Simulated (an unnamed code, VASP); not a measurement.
# TiRe3 in VASP and in the unnamed code

Contents of POSCAR:

```
TiRe3
1.0
    3.8326459062      0.0000000000      0.0000000000
    0.0000000000      3.8326459062      0.0000000000
    0.0000000000      0.0000000000      3.8326459062
Ti Re
1 3
Direct
    0.0000000000      0.0000000000      0.0000000000
    0.0000000000      0.5000000000      0.5000000000
    0.5000000000      0.0000000000      0.5000000000
    0.5000000000      0.5000000000      0.0000000000
```

File INCAR.step1:

```
  PREC = Accurate
  ENCUT = 520
  ISMEAR = 0
  SIGMA = 0.1
  LREAL = False
  LASPH = True
  NELM = 100
  NBANDS = 24
  GGA = PE
  ALGO = Normal
  EDIFF = 1E-4
  LWAVE = True
  LCHARG = False
```

INCAR.step2

```
  PREC = Accurate
  ENCUT = 520
  EDIFF = 1E-6
  ISMEAR = 0
  SIGMA = 0.1
  LREAL = False
  LASPH = True
  NELM = 100
  ALGO = Normal
  ISIF = 2
  LWAVE = False
  LCHARG = False
  METAGGA = R2SCAN
  LMIXTAU = True
  NBANDS = 24
  ISTART = 1
```

File KPOINTS:

```
regular mesh
0
Gamma
  6 6 6
```

Input for the unnamed code:

```yaml
crystal:
  lattice:
    - [3.8326459062, 0.0, 0.0]
    - [0.0, 3.8326459062, 0.0]
    - [0.0, 0.0, 3.8326459062]
  atoms:
    - { symbol: Ti, position: [0.0, 0.0, 0.0] }
    - { symbol: Re, position: [0.0, 0.5, 0.5] }
    - { symbol: Re, position: [0.5, 0.0, 0.5] }
    - { symbol: Re, position: [0.5, 0.5, 0.0] }
basis:
  ecutwfc: 500
kpoints:
  mp_grid: { grid: [6, 6, 6] }
hamiltonian:
  xc: r2scan
scf:
  occupations: { method: gaussian, width: 0.1 }
  lower_state_search: "off"
output:
  forces: true
  stress: true
  eigenvalues: true
```

Alike in both runs: task single point; functional r2SCAN; k mesh 6 × 6 × 6; occupations gaussian, width 0.1 eV; no spin polarisation.

```csv
,VASP,unnamed code
version,VASP 6.6.1,unnamed code
potentials or method,"VASP PAW PBE potentials, release 64 (Ti_sv, Re)","scalar-relativistic, plane waves, PAW"
plane-wave cutoff (eV),520,500
valence electrons in the cell,33,57
```

|  | VASP | unnamed code | unnamed code less VASP |
| --- | --- | --- | --- |
| gap on the k mesh at the Fermi level (eV) | none | none | - |
| pressure (GPa) | 23.1 | 22.4 | -0.77 |

VASP's potentials were made for PBE, not for r2SCAN. A gap of «none» marks a metal or a gap that the smearing closes. The functional is the same, so the differences come from potentials, cutoffs and numerics. VASP's potentials hold 33 valence electrons a cell and the unnamed code's 57, so a difference there can come from the potentials and not from the codes.

Neither program's run includes spin-orbit coupling.

How long it took:

|  | VASP | unnamed code |
| --- | --- | --- |
| wall time | not given | 6.2 s |
| run on | 1 core | 1 thread |
| processor | Intel Xeon Platinum 8488C (Sapphire Rapids) | Arm Neoverse V2 |
| launch command | `mpirun -np 1 vasp_std > vasp.out` | `dft run input.yaml --threads 1 --pin off --max-ram 2560MiB --backend cpu --events-out ev --progress --plain --runs-dir out` |

Each time is that of a single run on a host shared with other jobs, which can slow it. A run may also have computed things that aren't shown. The unnamed code was a development build. These times show the scale of the cost.
